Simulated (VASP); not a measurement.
Al2Cu: single point with PBEsol

The system is Al2Cu.

```xyz
9
Lattice="-2.0246 2.0246 -2.8630 -2.0246 -2.0246 2.8630 -1.2148 8.0985 5.7260" Properties=species:S:1:pos:R:3 pbc="T T T"
Al    0.0000    7.4235    5.2488
Al   -2.0246    1.3496    2.3857
Al   -2.0246    5.3989    2.3857
Al   -2.0246    5.3989    5.2488
Al   -2.0246    1.3496   -0.4773
Al    0.0000    3.3743    2.3857
Cu   -2.0246    7.4235    3.8173
Cu    0.0000    1.3496    0.9542
Cu   -2.0246    3.3743    3.8173
```

This cell differs from its parent crystal: the part above a cut slid along it.

```
Program             : VASP 6.6.1
Task                : single point
Functional          : PBEsol
Potentials or basis : VASP PAW PBE potentials, release 64 (Al, Cu)
Cutoff              : 520 eV
k mesh              : 13 × 13 × 5
Occupations         : gaussian, width 0.15 eV
Spin                : no spin polarisation
```

```yaml
Pressure: 3.1 GPa
Largest_force: 4.196 eV/Å
Band_gap_on_the_k_mesh: zero (an odd number of electrons rules out a gap without spin polarisation)
```

Forces on the atoms (eV/Å):
```
Al  -1.801 -3.772  0.367
Al   0.092 -0.122 -0.027
Al  -0.026 -0.019  0.009
Al  -0.092  0.122  0.027
Al   1.801  3.772 -0.367
Al   0.026  0.019 -0.009
Cu  -0.211  0.331  0.192
Cu   0.211 -0.331 -0.192
Cu   0.000  0.000  0.000
```

Stress tensor (GPa, compression positive):
```
 1.88  5.35  2.10
 5.35  7.95 -1.91
 2.10 -1.91 -0.54
```

Levels at points of the mesh, in eV from the Fermi level:
| k point | band 23 | band 24 | band 25 | band 26 | band 27 | band 28 | band 29 | band 30 |
| --- | --- | --- | --- | --- | --- | --- | --- | --- |
| (0.00, 0.00, 0.00) | 1.01 | 1.35 | 1.88 | 2.24 | 2.49 | 2.92 | 2.98 | 3.15 |

Run time: 24 min on 4 MPI ranks on Oxide Virtual Turin-like Processor, on a shared host, peak memory 1.5 GiB a rank.

Caveat: the cell differs from its parent crystal (the part above a cut slid along it); the stress differs along the axes, from -1 to 8 GPa; the PAW data sets were made with another functional, which shifts forces and pressure a little.
